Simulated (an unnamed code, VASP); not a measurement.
PbSe: VASP beside the unnamed code

Contents of INCAR:

```
SYSTEM = PbSe
PREC = Accurate ; ENCUT = 520
EDIFF = 1E-6 ; ISMEAR = 0
SIGMA = 0.1 ; LREAL = .False.
LASPH = .True. ; NELM = 60
ALGO = Normal ; ISIF = 2
LWAVE = .False. ; LCHARG = .True.
GGA = PE ; LELF = .True.
LVHAR = .True. ; NBANDS = 28
```

File KPOINTS:

```
Automatic mesh
0
Gamma
  6 6 6
  0 0 0
```

Contents of POSCAR:

```
PbSe
1.0
   -1.8473300400      1.8473300400      6.2510692300
    1.8473300400     -1.8473300400      6.2510692300
    1.8473300400      1.8473300400     -6.2510692300
Pb Se
2 2
Direct
    0.5420000000      0.5420000000      0.0000000000
    0.2920000000      0.7920000000      0.5000000000
    0.9580000000      0.9580000000      0.0000000000
    0.7080000000      0.2080000000      0.5000000000
```

Input for the unnamed code:

```yaml
crystal:
  lattice:
    - [-1.84733004, 1.84733004, 6.25106923]
    - [1.84733004, -1.84733004, 6.25106923]
    - [1.84733004, 1.84733004, -6.25106923]
  atoms:
    - { symbol: Pb, position: [0.542, 0.542, 0.0] }
    - { symbol: Pb, position: [0.292, 0.792, 0.5] }
    - { symbol: Se, position: [0.958, 0.958, 0.0] }
    - { symbol: Se, position: [0.708, 0.208, 0.5] }
basis:
  ecutwfc: 420
kpoints:
  mp_grid: { grid: [6, 6, 6] }
hamiltonian:
  xc: pbe
scf:
  occupations: { method: gaussian, width: 0.1 }
  lower_state_search: "off"
output:
  forces: true
  stress: true
  eigenvalues: true
```

Alike in both runs: task single point; functional PBE; k mesh 6 × 6 × 6; occupations gaussian, width 0.1 eV; no spin polarisation.

```csv
,VASP,unnamed code
version,VASP 6.6.1,unnamed code
potentials or method,"VASP PAW PBE potentials, release 64 (Pb_d, Se)","scalar-relativistic, plane waves, PAW"
plane-wave cutoff (eV),520,420
valence electrons in the cell,40,60
```

```csv
,VASP,unnamed code,unnamed code less VASP
gap on the k mesh at the Fermi level (eV),none,none,-
rms of the force components (eV/Å),0.131,0.130,-0.0008
```

Atom by atom the forces differ by 0.001 eV/Å (rms over components). A gap of «none» marks a metal or a gap that the smearing closes. VASP's potentials hold 40 valence electrons a cell and the unnamed code's 60, so a difference there can come from the potentials and not from the codes.

The k mesh is coarse, so the values compare programs but aren't converged. Spin-orbit coupling is off throughout.

Time and hardware:

|  | VASP | unnamed code |
| --- | --- | --- |
| wall time | not given | 6.6 s |
| run on | 1 core | 1 thread |
| processor | AMD EPYC 9R45 (Zen 5) | Arm Neoverse V2 |
| launch command | `mpirun -np 1 vasp_std > vasp.out` | `dft run input.yaml --threads 1 --pin off --max-ram 2560MiB --backend cpu --events-out ev --progress --plain --runs-dir out` |

Each run was timed once on a host shared with other jobs, which can slow it. A time includes anything else that the run computed. The unnamed code was a development build.
